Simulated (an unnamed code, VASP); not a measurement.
Two plane-wave programs on SiH2O2

File POSCAR:

```
SiH2O2
1.0
   -0.0845990000      0.0000000000      3.1879830000
    5.3064350000      0.0000000000      0.0000000000
    2.6109180000      4.7888140000      1.5939920000
Si H O
2 4 4
Direct
    0.8474600000      0.8474600000      0.3050800000
    0.1525400000      0.1525400000      0.6949200000
    0.1625320000      0.6759140000      0.6760900000
    0.8386220000      0.3520040000      0.3239100000
    0.8320000000      0.5000000000      0.0000000000
    0.2500000000      0.6660000000      0.0000000000
    0.4890000000      0.1150000000      0.0000000000
    0.2154000000      0.5994000000      0.5592000000
    0.7746000000      0.1586000000      0.4408000000
    0.9420000000      0.6870000000      0.0000000000
```

File INCAR.step1:

```
PREC = Accurate
ENCUT = 660
ISMEAR = 1
SIGMA = 0.0298
LREAL = False
LASPH = True
NELM = 120
NBANDS = 29
GGA = PE
ALGO = Normal
EDIFF = 1E-5
LWAVE = True
LCHARG = False
GGA_COMPAT = False
```

File INCAR.step2:

```
PREC = Accurate
ENCUT = 660
EDIFF = 1E-6
ISMEAR = 1
SIGMA = 0.0298
LREAL = False
LASPH = True
NELM = 120
ALGO = Normal
ISIF = 2
LWAVE = False
LCHARG = True
METAGGA = R2SCAN
LMIXTAU = True
LELF = True
LVHAR = True
NBANDS = 29
ISTART = 1
GGA_COMPAT = False
```

File KPOINTS:

```
Automatic mesh
0
Gamma
  6 6 6
```

Input for the unnamed code:

```yaml
crystal:
  lattice:
    - [-0.084599, 0.0, 3.187983]
    - [5.306435, 0.0, 0.0]
    - [2.610918, 4.788814, 1.593992]
  atoms:
    - { symbol: Si, position: [0.84746, 0.84746, 0.30508] }
    - { symbol: Si, position: [0.15254, 0.15254, 0.69492] }
    - { symbol: H, position: [0.162532, 0.675914, 0.67609] }
    - { symbol: H, position: [0.838622, 0.352004, 0.32391] }
    - { symbol: H, position: [0.832, 0.5, 0.0] }
    - { symbol: O, position: [0.489, 0.115, 0.0] }
    - { symbol: O, position: [0.2154, 0.5994, 0.5592] }
    - { symbol: O, position: [0.7746, 0.1586, 0.4408] }
    - { symbol: H, position: [0.25, 0.666, 0.0] }
    - { symbol: O, position: [0.942, 0.687, 0.0] }
  symmetry: { tolerance: 0.0003 }
kpoints:
  mp_grid: { grid: [6, 6, 6], shift: [0, 0, 0] }
  band_path:
    path:
      - [0.0, 0.0, 0.0]
      - [0.5, -0.5, 0.0]
      - [0.5, -0.5, -0.2859738]
      - [0.5, 0.5, 0.2859738]
      - [0.5, 0.5, 0.5]
      - [0.0, 0.0, 0.0]
      - [0.0, 0.0, -0.5]
      - [0.5, 0.0, 0.0]
      - [0.0, 0.0, 0.0]
      - [0.0, 0.5, 0.0]
    npoints: 6
magnetization:
  spin_polarized: false
scf:
  occupations: { method: methfessel_paxton, width: 0.0298 }
  lower_state_search: "off"
  max_iter: 200
hamiltonian:
  pseudopotentials: { kind: paw }
  xc: r2scan
basis:
  ecutwfc: 500
  fft_grid_basis: typed
output:
  forces: true
  stress: true
  eigenvalues: true
  populations: true
  elf: true
  write_potential: true
  volumetric_format: npy
  dos:
    e_range: [-12, 8]
    de: 0.05
    projected: { site_lists: { H: [H], O: [O], Si: [Si] } }
checkpoint:
  read: saved_state
```

Alike in both runs: task single point; functional r2SCAN; k mesh 6 × 6 × 6; occupations methfessel-paxton of order 1, width 0.0298 eV; no spin polarisation.

```csv
,VASP,unnamed code
version,VASP 6.6.1,unnamed code
potentials or method,"VASP PAW PBE potentials, release 64 (Si, H, O)",PAW plane waves
plane-wave cutoff (eV),660,500
valence electrons in the cell,36,36
```

VASP gave:

```
pressure (GPa)                     : 24.1
rms of the force components (eV/Å) : 1.761
```

**Question.** Which values does the unnamed code return?

**Answer.** Pressure (GPa): 24.1; rms of the force components (eV/Å): 1.688.

VASP's potentials were made for PBE, not for r2SCAN.
